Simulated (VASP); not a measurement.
Here is a VASP 6.6.1 calculation.

File INCAR:

```
SYSTEM = Sn5As3
ALGO = Normal ; EDIFF = 1E-6
ENCUT = 500 ; GGA = PE
GGA_COMPAT = .FALSE. ; ISIF = 2
ISMEAR = 0 ; LASPH = .TRUE.
LCHARG = .FALSE. ; LREAL = .FALSE.
LWAVE = .FALSE. ; NBANDS = 52
NELM = 120 ; PREC = Accurate
SIGMA = 0.2
```

The input KPOINTS:

```
k-points
0
G
  3 3 3
  0 0 0
```

The input POSCAR:

```
Sn5As3
1.0
    5.9338266223      0.0000000000      0.0000000000
    0.0000000000      5.9338266223      0.0000000000
    0.0000000000      0.0000000000      5.9338266223
Sn As
5 3
Direct
    0.0000000000      0.5000000000      0.5000000000
    0.5000000000      0.0000000000      0.5000000000
    0.5000000000      0.5000000000      0.0000000000
    0.5000000000      0.5000000000      0.5000000000
    0.0000000000      0.0000000000      0.0000000000
    0.5000000000      0.0000000000      0.0000000000
    0.0000000000      0.5000000000      0.0000000000
    0.0000000000      0.0000000000      0.5000000000
```

Potentials or basis: VASP PAW PBE potentials, release 64 (Sn_d, As).

Command:

```console
$ cat potpaw_PBE.64/Sn_d/POTCAR potpaw_PBE.64/As/POTCAR > POTCAR
$ mpirun -np 1 vasp_std > vasp.out
```

**Question.** Predict the band gap on the k mesh.

**Answer.** Zero (an odd number of electrons rules out a gap without spin polarisation).

**Question.** Estimate the pressure.

**Answer.** -0.3 GPa.

Caveat: spin-orbit coupling is left out, which moves the levels of the heavy elements.

Timing: the PBE single point behind this (8 atoms in its input) took 40 s (wall time) on one MPI rank of Intel Xeon 8481C. The host was shared with other jobs.
